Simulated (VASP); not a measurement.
# CmSe2 (Fm-3m) in VASP: further runs

The runs below take CmSe2 through single point, with LDA+U.

Everything below comes from runs of VASP 6.6.1. Logs are shortened: lines on timing, memory, paths and dates and some standing lists are left out, and cuts for length are marked.

## (1) The cell of the first run

Symmetry: Fm-3m, No. 225, cubic system. Conventional cell: a = 7.122 Å, b = 7.122 Å, c = 7.122 Å, α = 90.00°, β = 90.00°, γ = 90.00°. Cm (site symmetry m-3m) has 8 Se at 3.08 Å within 4.1 Å. Within 4.1 Å of Se (site symmetry -43m) lie 4 Cm at 3.08 Å and 6 Se at 3.56 Å.

## (2) Single point, LDA+U, collinear spin (30.11 Å³/atom)

INCAR reads:

```
PREC = Accurate
ENCUT = 500
EDIFF = 1E-6
ISMEAR = 0
SIGMA = 0.05
LREAL = F
LASPH = T
NELM = 200
ALGO = Normal
ISIF = 2
LWAVE = F
LCHARG = F
ISPIN = 2
MAGMOM = 7.57 -0.1 -0.1
LORBIT = 11
LMAXMIX = 6
LDAU = T
LDAUTYPE = 2
LDAUL = 3 -1
LDAUU = 6 0
LDAUJ = 0 0
LDAUPRINT = 1
GGA = CA
NBANDS = 26
GGA_COMPAT = F
```

KPOINTS reads:

```
regular mesh
0
Gamma
  4 4 4
```

POSCAR reads:

```
CmSe2
1.0
    0.0000000000      3.5611179282      3.5611179282
    3.5611179282      0.0000000000      3.5611179282
    3.5611179282      3.5611179282      0.0000000000
Cm Se
1 2
Direct
    0.0000000000      0.0000000000      0.0000000000
    0.2500000000      0.2500000000      0.2500000000
    0.7500000000      0.7500000000      0.7500000000
```

Potentials or basis: VASP PAW LDA potentials, release 64 (Cm, Se).

Launch:

```console
cat potpaw_LDA.64/Cm/POTCAR potpaw_LDA.64/Se/POTCAR > POTCAR
mpirun -np 1 vasp_std > vasp.out
```

OUTCAR:

```text
PREC = Accurate
   ENCUT = 500
   EDIFF = 1E-6
   ISMEAR = 0
   LREAL = F
   LASPH = T
   NELM = 200
   ISIF = 2
   ISPIN = 2
   LORBIT = 11
   GGA = CA

 ion  position               nearest neighbor table
   1  0.000  0.000  0.000-   3 3.08   3 3.08   3 3.08   2 3.08   3 3.08   2 3.08   2 3.08   2 3.08

   2  0.250  0.250  0.250-   1 3.08   1 3.08   1 3.08   1 3.08
   3  0.750  0.750  0.750-   1 3.08   1 3.08   1 3.08   1 3.08

  LATTYP: Found a face centered cubic cell.
 ALAT       =     7.1222358564

  Lattice vectors:

 A1 = (   0.0000000000,   3.5611179282,   3.5611179282)
 A2 = (   3.5611179282,   0.0000000000,   3.5611179282)
 A3 = (   3.5611179282,   3.5611179282,   0.0000000000)

Analysis of symmetry for initial positions (statically):
=====================================================================
 Subroutine PRICEL returns:
 Original cell was already a primitive cell.

 Routine SETGRP: Setting up the symmetry group for a
 face centered cubic supercell.

 Subroutine GETGRP returns: Found 48 space group operations
 (whereof 48 operations were pure point group operations)
 out of a pool of 48 trial point group operations.

The static configuration has the point symmetry O_h .

Analysis of symmetry for dynamics (positions and initial velocities):
=====================================================================
 Subroutine PRICEL returns:
 Original cell was already a primitive cell.

 Routine SETGRP: Setting up the symmetry group for a
 face centered cubic supercell.

 Subroutine GETGRP returns: Found 48 space group operations
 (whereof 48 operations were pure point group operations)
 out of a pool of 48 trial point group operations.

The dynamic configuration has the point symmetry O_h .

Analysis of structural, dynamic, and magnetic symmetry:
=====================================================================
 Subroutine PRICEL returns:
 Original cell was already a primitive cell.

 Routine SETGRP: Setting up the symmetry group for a
 face centered cubic supercell.

 Subroutine GETGRP returns: Found 48 space group operations
 (whereof 48 operations were pure point group operations)
 out of a pool of 48 trial point group operations.
[... 166 lines left out ...]
  o =  0.9953  v = -0.0178  0.0000  0.0230 -0.0000  0.7428 -0.3412  0.5753  0.0000  0.0000  0.0000  0.0000  0.0000  0.0000  0.0000      0.0000  0.0000  0.0000  0.0000  0.0000  0.0000  0.0000  0.0000  0.0000  0.0000  0.0000  0.0000  0.0000  0.0000
  o =  0.9953  v =  0.6121 -0.0000 -0.7902 -0.0000  0.0248  0.0012  0.0192  0.0000  0.0000  0.0000  0.0000  0.0000  0.0000  0.0000      0.0000  0.0000  0.0000  0.0000  0.0000  0.0000  0.0000  0.0000  0.0000  0.0000  0.0000  0.0000  0.0000  0.0000
  o =  1.0010  v = -0.0000 -1.0000  0.0000  0.0000  0.0000  0.0000  0.0000  0.0000  0.0000  0.0000  0.0000  0.0000  0.0000  0.0000      0.0000  0.0000  0.0000  0.0000  0.0000  0.0000  0.0000  0.0000  0.0000  0.0000  0.0000  0.0000  0.0000  0.0000

 number of electron      30.0000004 magnetization       6.8865014

 Free energy of the ion-electron system (eV)
  ---------------------------------------------------
  ext. energy  EPLUGINS =         0.00000000
  ---------------------------------------------------
  free energy    TOTEN  =       -29.04261251 eV

  energy without entropy =      -29.03801018  energy(sigma->0) =      -29.04031135

 E-fermi :   3.8657     XC(G=0):  -9.5829

 val. band max:        3.7202096230   @ k =   0.5000   0.2500   0.0000
 cond. band min:       3.8665671733   @ k =   0.0000   0.0000   0.0000
 fundamental gap:      0.1463575503
 Fermi energy:         3.8657084576

 spin component 1

 k-point     1 :       0.0000    0.0000    0.0000
  band No.  band energies     occupation
      1     -47.4978      1.00000
      2     -17.4593      1.00000
      3     -17.4593      1.00000
      4     -17.4593      1.00000
      5      -8.7103      1.00000
      6      -7.0637      1.00000
[... 221 lines left out ...]
     25      10.0327      0.00000
     26      11.5230      0.00000
 Fermi energy:         3.8657084576

 spin component 2

 k-point     1 :       0.0000    0.0000    0.0000
  band No.  band energies     occupation
      1     -44.1163      1.00000
      2     -15.0159      1.00000
      3     -15.0159      1.00000
      4     -15.0159      1.00000
      5      -8.7316      1.00000
      6      -7.0544      1.00000
[... 221 lines left out ...]
     25      10.8565      0.00000
     26      12.1530      0.00000

------------------------ aborting loop because EDIFF is reached ----------------------------------------

  FORCE on cell =-STRESS in cart. coord.  units (eV):
  Direction    XX          YY          ZZ          XY          YZ          ZX
  --------------------------------------------------------------------------------------
  -------------------------------------------------------------------------------------
  Total       -3.9780244     -3.9780244     -3.9780244     -0.0000000     -0.0000000      0.0000000
  in kB      -70.5649371    -70.5649371    -70.5649371     -0.0000000     -0.0000000      0.0000000
  external PRESSURE =     -70.5649371 kB  Pullay stress =       0.0000000 kB

 VOLUME and BASIS-vectors are now :
 -----------------------------------------------------------------------------
  energy-cutoff  :      500.00
  volume of cell :       90.32
      direct lattice vectors                 reciprocal lattice vectors
     0.000000000  3.561117928  3.561117928    -0.140405347  0.140405347  0.140405347
     3.561117928  0.000000000  3.561117928     0.140405347 -0.140405347  0.140405347
     3.561117928  3.561117928  0.000000000     0.140405347  0.140405347 -0.140405347

 POSITION                                       TOTAL-FORCE (eV/Angst)
 -----------------------------------------------------------------------------------
      0.00000      0.00000      0.00000         0.000000      0.000000      0.000000
      1.78056      1.78056      1.78056         0.000000      0.000000     -0.000000
      5.34168      5.34168      5.34168        -0.000000     -0.000000      0.000000
 -----------------------------------------------------------------------------------
    total drift:                               -0.000000      0.000000      0.000000

  FREE ENERGIE OF THE ION-ELECTRON SYSTEM (eV)
  ---------------------------------------------------
  free  energy   TOTEN  =       -29.0426125096 eV

  energy  without entropy=      -29.0380101821  energy(sigma->0) =      -29.04031135

 total charge

# of ion       s       p       d       f       tot
--------------------------------------------------
    1        2.150   6.179   0.604   7.016  15.949
    2        1.471   2.314   0.015   0.000   3.800
    3        1.471   2.314   0.015   0.000   3.800
--------------------------------------------------
tot          5.093  10.807   0.634   7.016  23.550

 magnetization (x)

# of ion       s       p       d       f       tot
--------------------------------------------------
    1        0.018  -0.156   0.086   6.894   6.841
    2       -0.001  -0.072   0.001   0.000  -0.072
    3       -0.001  -0.072   0.001   0.000  -0.072
--------------------------------------------------
tot          0.015  -0.300   0.088   6.894   6.697
```

Wall time 3 min (1 thread of Intel Xeon 8259CL, shared host); peak memory 0.25 GiB.

What came out:

```yaml
Free_energy: -29.0426 eV
Pressure: -7.1 GPa
Net_moment: 6.89 μB per cell
Site_moments: Cm +6.84; Se -0.07 μB
Valence_electrons_inside_the_program's_atomic_spheres: Cm 15.95; Se 3.80
```

Levels at points of the mesh, in eV from the Fermi level:
Spin up:
| k point | band 16 | band 17 | band 18 | band 19 | band 20 | band 21 |
| --- | --- | --- | --- | --- | --- | --- |
| (0.00, 0.00, 0.00) | -3.13 | 0.25 | 0.25 | 0.25 | 2.23 | 2.23 |
| (0.50, 0.00, 0.00) | -2.42 | -1.44 | -1.04 | -1.04 | 2.76 | 2.76 |
| (0.50, 0.50, 0.00) | -2.35 | -0.49 | -0.49 | 1.01 | 1.60 | 3.36 |
Spin down:
| k point | band 7 | band 8 | band 9 | band 10 | band 11 | band 12 | band 13 | band 14 | band 15 | band 16 |
| --- | --- | --- | --- | --- | --- | --- | --- | --- | --- | --- |
| (0.00, 0.00, 0.00) | -3.00 | -3.00 | -3.00 | 0.00 | 0.00 | 0.00 | 2.94 | 2.94 | 3.29 | 4.00 |
| (0.50, 0.00, 0.00) | -2.28 | -2.28 | -2.28 | -1.62 | -1.17 | -1.17 | 3.57 | 3.60 | 3.60 | 3.88 |
| (0.50, 0.50, 0.00) | -4.16 | -2.39 | -2.39 | -0.32 | -0.32 | 0.55 | 2.15 | 3.66 | 3.85 | 3.85 |

Eigenvalues of the final occupation matrices:
```tsv
site	spin	trace	eigenvalues
site 1 f	1	6.97	0.99 0.99 0.99 1.00 1.00 1.00 1.00
site 1 f	2	0.06	0.00 0.00 0.00 0.01 0.01 0.01 0.03
```

Caveat: the k points lie up to 0.38 Å⁻¹ apart; the magnetic or orbital state may not be the lowest; spin-orbit coupling is left out, which moves the levels of the heavy elements.

## (3) Single point, LDA+U, collinear spin (31.69 Å³/atom)

This run uses another cell than the first one, of 31.69 Å³/atom.

INCAR reads:

```
PREC = Accurate ; ENCUT = 500
EDIFF = 1E-6 ; ISMEAR = 0
SIGMA = 0.05 ; LREAL = False
LASPH = True ; NELM = 200
ALGO = Normal ; ISIF = 2
LWAVE = False ; LCHARG = False
ISPIN = 2 ; MAGMOM = 7.6 -0.1 -0.1
LORBIT = 11 ; LMAXMIX = 6
LDAU = True ; LDAUTYPE = 2
LDAUL = 3 -1 ; LDAUU = 6 0
LDAUJ = 0 0 ; LDAUPRINT = 1
NBANDS = 26 ; GGA_COMPAT = False
```

KPOINTS is that of step 2.

POSCAR reads:

```
CmSe2
1.0
    0.0000000000      3.6225285814      3.6225285814
    3.6225285814      0.0000000000      3.6225285814
    3.6225285814      3.6225285814      0.0000000000
Cm Se
1 2
Direct
    0.0000000000      0.0000000000      0.0000000000
    0.2500000000      0.2500000000      0.2500000000
    0.7500000000      0.7500000000      0.7500000000
```

Potentials or basis: VASP PAW LDA potentials, release 64 (Cm, Se).

Launch:

```console
cat potpaw_LDA.64/Cm/POTCAR potpaw_LDA.64/Se/POTCAR > POTCAR
mpirun -np 1 vasp_std > vasp.out
```

It took 3.1 min on 1 thread of Intel Xeon 8259CL, shared host; peak memory 0.26 GiB.

The run converged. Its results:

| Item | Value |
| --- | --- |
| Free energy | -28.8085 eV |
| Pressure | -8.7 GPa |
| Net moment | 6.90 μB per cell |
| Site moments | Cm +6.85; Se -0.07 μB |
| Valence electrons inside the program's atomic spheres | Cm 15.89; Se 3.78 |

Levels at points of the mesh, in eV from the Fermi level:
Spin up:
```tsv
k point	band 15	band 16	band 17	band 18	band 19	band 20	band 21	band 22
(0.00, 0.00, 0.00)	-2.91	-2.91	0.23	0.23	0.23	2.27	2.27	2.66
(0.50, 0.00, 0.00)	-2.23	-2.23	-1.37	-0.99	-0.99	2.75	2.75	3.81
(0.50, 0.50, 0.00)	-2.23	-2.23	-0.43	-0.43	0.93	1.64	3.29	3.69
```
Spin down:
| k point | band 7 | band 8 | band 9 | band 10 | band 11 | band 12 | band 13 | band 14 | band 15 | band 16 |
| --- | --- | --- | --- | --- | --- | --- | --- | --- | --- | --- |
| (0.00, 0.00, 0.00) | -2.79 | -2.79 | -2.79 | 0.01 | 0.01 | 0.01 | 3.00 | 3.00 | 3.02 | 3.88 |
| (0.50, 0.00, 0.00) | -2.20 | -2.10 | -2.10 | -1.52 | -1.10 | -1.10 | 3.52 | 3.60 | 3.60 | 3.78 |
| (0.50, 0.50, 0.00) | -3.92 | -2.26 | -2.26 | -0.28 | -0.28 | 0.53 | 2.20 | 3.59 | 3.75 | 3.75 |

Eigenvalues of the final occupation matrices:
| site | spin | trace | eigenvalues |
| --- | --- | --- | --- |
| site 1 f | 1 | 6.97 | 0.99 0.99 0.99 1.00 1.00 1.00 1.00 |
| site 1 f | 2 | 0.06 | 0.00 0.00 0.00 0.01 0.01 0.01 0.02 |

Caveat: the k points lie up to 0.38 Å⁻¹ apart; the magnetic or orbital state may not be the lowest; spin-orbit coupling is left out, which moves the levels of the heavy elements.

## (4) Single point, LDA+U, collinear spin

This run uses another cell than the first one, of 26.31 Å³/atom.

INCAR reads:

```
SYSTEM = CmSe2
  PREC = Accurate
  ENCUT = 500
  EDIFF = 1E-6
  ISMEAR = 0
  SIGMA = 0.05
  LREAL = .False.
  LASPH = .True.
  NELM = 200
  ALGO = Normal
  ISIF = 2
  LWAVE = .False.
  LCHARG = .False.
  ISPIN = 2
  MAGMOM = 7.49 -0.08 -0.08
  LORBIT = 11
  LMAXMIX = 6
  LDAU = .True.
  LDAUTYPE = 2
  LDAUL = 3 -1
  LDAUU = 6 0
  LDAUJ = 0 0
  LDAUPRINT = 1
  NBANDS = 26
  GGA_COMPAT = .False.
```

KPOINTS reads:

```
Automatic mesh
0
Gamma
  5 5 5
  0 0 0
```

POSCAR reads:

```
CmSe2
1.0
    0.0000000000      3.4046647951      3.4046647951
    3.4046647951      0.0000000000      3.4046647951
    3.4046647951      3.4046647951      0.0000000000
Cm Se
1 2
Direct
    0.0000000000      0.0000000000      0.0000000000
    0.2500000000      0.2500000000      0.2500000000
    0.7500000000      0.7500000000      0.7500000000
```

Launch:

```console
cat potpaw_LDA.64/Cm/POTCAR potpaw_LDA.64/Se/POTCAR > POTCAR
mpirun -np 1 vasp_std > vasp.out
```

Wall time 2 min (1 thread of Intel Xeon 8259CL, shared host); peak memory 0.22 GiB.

It converged, with:

```yaml
Free_energy: -29.3376 eV
Pressure: -0.1 GPa
Net_moment: 6.90 μB per cell
Site_moments: Cm +6.83; Se -0.07 μB
Valence_electrons_inside_the_program's_atomic_spheres: Cm 16.14; Se 3.86
```

Levels at points of the mesh, in eV from the Fermi level:
Spin up:
```tsv
k point	band 14	band 15	band 16	band 17	band 18	band 19	band 20	band 21	band 22	band 23
(0.00, 0.00, 0.00)	-3.76	-3.76	-3.76	0.36	0.36	0.36	2.06	2.06	3.77	6.48
```
Spin down:
```csv
k point,band 8,band 9,band 10,band 11,band 12,band 13,band 14,band 15,band 16,band 17
"(0.00, 0.00, 0.00)",-3.60,-3.60,-0.01,-0.01,-0.01,2.76,2.76,4.05,4.26,4.26
```

Eigenvalues of the final occupation matrices:
| site | spin | trace | eigenvalues |
| --- | --- | --- | --- |
| site 1 f | 1 | 6.96 | 0.99 0.99 0.99 0.99 1.00 1.00 1.00 |
| site 1 f | 2 | 0.08 | 0.01 0.01 0.01 0.01 0.01 0.01 0.03 |

Caveat: the magnetic or orbital state may not be the lowest; spin-orbit coupling is left out, which moves the levels of the heavy elements.

## (5) Single point, LDA+U, collinear spin

This run uses another cell than the first one, of 26.31 Å³/atom.

INCAR reads:

```
SYSTEM = CmSe2
ALGO     = Normal         ! electronic algorithm
EDIFF    = 1E-6           ! SCF threshold, eV
ENCUT    = 500            ! plane-wave cutoff, eV
GGA      = CA             ! functional
GGA_COMPAT= .False.      
ISIF     = 2              ! what is computed and relaxed
ISMEAR   = 0              ! smearing method
ISPIN    = 2              ! spin polarisation
LASPH    = .True.         ! aspherical terms in the spheres
LCHARG   = .False.        ! write CHGCAR
LDAU     = .True.         ! DFT+U
LDAUJ    = 0 0          
LDAUL    = 3 -1           ! shell
LDAUPRINT= 1            
LDAUTYPE = 2            
LDAUU    = 6 0            ! U, eV
LMAXMIX  = 6              ! l up to which the mixer works
LORBIT   = 11             ! projections on sites
LREAL    = .False.        ! projectors in reciprocal space
LWAVE    = .False.        ! write WAVECAR
MAGMOM   = 6 0 0          ! initial moments
NBANDS   = 26             ! bands
NELM     = 200            ! most SCF steps
PREC     = Accurate       ! precision mode
SIGMA    = 0.05           ! smearing width, eV
```

KPOINTS reads:

```
k-points
0
Gamma
  5 5 5
  0 0 0
```

POSCAR is that of step 4.

Launch:

```console
cat potpaw_LDA.64/Cm/POTCAR potpaw_LDA.64/Se/POTCAR > POTCAR
mpirun -np 1 vasp_std > vasp.out
```

It took 1.8 min on 1 thread of Intel Xeon 8259CL, shared host; peak memory 0.22 GiB.

It converged, with:

| Property | Result |
| --- | --- |
| Free energy | -29.3376 eV |
| Pressure | -0.3 GPa |
| Net moment | 6.90 μB per cell |
| Site moments | Cm +6.83; Se -0.07 μB |
| Valence electrons inside the program's atomic spheres | Cm 16.14; Se 3.86 |

Levels at points of the mesh, in eV from the Fermi level:
Spin up:
```tsv
k point	band 16	band 17	band 18	band 19	band 20	band 21
(0.00, 0.00, 0.00)	-3.76	0.36	0.36	0.36	2.06	2.06
```
Spin down:
| k point | band 8 | band 9 | band 10 | band 11 | band 12 | band 13 | band 14 | band 15 | band 16 | band 17 |
| --- | --- | --- | --- | --- | --- | --- | --- | --- | --- | --- |
| (0.00, 0.00, 0.00) | -3.60 | -3.60 | -0.01 | -0.01 | -0.01 | 2.76 | 2.76 | 4.05 | 4.27 | 4.27 |

Eigenvalues of the final occupation matrices:
```csv
site,spin,trace,eigenvalues
site 1 f,1,6.96,0.99 0.99 0.99 0.99 1.00 1.00 1.00
site 1 f,2,0.08,0.01 0.01 0.01 0.01 0.01 0.01 0.03
```

Caveat: the magnetic or orbital state may not be the lowest; spin-orbit coupling is left out, which moves the levels of the heavy elements.

## (6) Single point, LDA+U, collinear spin

This run uses another cell than the first one, of 26.31 Å³/atom.

INCAR reads:

```
ALGO = Normal ; EDIFF = 1E-6
ENCUT = 500 ; GGA = CA
GGA_COMPAT = False ; ISIF = 2
ISMEAR = 0 ; ISPIN = 2
LASPH = True ; LCHARG = True
LDAU = True ; LDAUJ = 0 0
LDAUL = 3 -1 ; LDAUPRINT = 1
LDAUTYPE = 2 ; LDAUU = 6 0
LELF = True ; LMAXMIX = 6
LORBIT = 11 ; LREAL = False
LVHAR = True ; LWAVE = False
MAGMOM = 7.47 -0.2 -0.2 ; NBANDS = 26
NELM = 200 ; NUPDOWN = 6.6
PREC = Accurate ; SIGMA = 0.05
```

KPOINTS reads:

```
k-points
0
Gamma
  5 5 5
```

POSCAR is that of step 5.

Potentials or basis: VASP PAW LDA potentials, release 64 (Cm, Se).

Launch:

```console
cat potpaw_LDA.64/Cm/POTCAR potpaw_LDA.64/Se/POTCAR > POTCAR
mpirun -np 1 vasp_std > vasp.out
```

Run time: 2.3 min. Hardware: 1 thread of Intel Xeon 8259CL, shared host; peak memory 0.22 GiB.

Results (log left out):

| Property | Result |
| --- | --- |
| Free energy | -29.3025 eV |
| Pressure | -0.2 GPa |
| Net moment | 6.60 μB per cell |
| Site moments | Cm +6.80; Se -0.15 μB |
| Valence electrons inside the program's atomic spheres | Cm 16.14; Se 3.86 |

Eigenvalues of the final occupation matrices:
```csv
site,spin,trace,eigenvalues
site 1 f,1,6.96,0.99 0.99 0.99 0.99 1.00 1.00 1.00
site 1 f,2,0.09,0.01 0.01 0.01 0.01 0.01 0.01 0.04
```

Caveat: the magnetic or orbital state may not be the lowest; spin-orbit coupling is left out, which moves the levels of the heavy elements; the total moment is fixed, so each spin has its own Fermi level and the state may be an excited one.

## (7) The runs side by side

```csv
fixed moment (μB),cell,k mesh,gap on the mesh (eV),pressure (GPa),moment (μB)
-,"a = 5.036 Å, angles 60.0°, 3 atoms",4 × 4 × 4,none,-7.1,6.89
-,"a = 5.123 Å, angles 60.0°, 3 atoms",4 × 4 × 4,none,-8.7,6.90
-,"a = 4.815 Å, angles 60.0°, 3 atoms",5 × 5 × 5,none,-0.3,6.90
6.6,"a = 4.815 Å, angles 60.0°, 3 atoms",5 × 5 × 5,-,-0.2,6.60
```

Alike in all rows: task single point; level LDA+U; potentials or basis VASP PAW LDA potentials, release 64 (Cm, Se); spin collinear; Cm f U = 6.0 eV; cutoff (eV) 500; smearing gaussian 0.05 eV.

Caveats: some runs use coarse meshes; the magnetic or orbital state may not be the lowest; spin-orbit coupling is left out, which moves the levels of the heavy elements; the total moment is fixed, so each spin has its own Fermi level and the state may be an excited one (at least some runs).

Total energies depend on the potentials used, so only differences within one code and one set of settings carry meaning.

The gap in the log of VASP goes by the Fermi energy; the results here count the filled bands.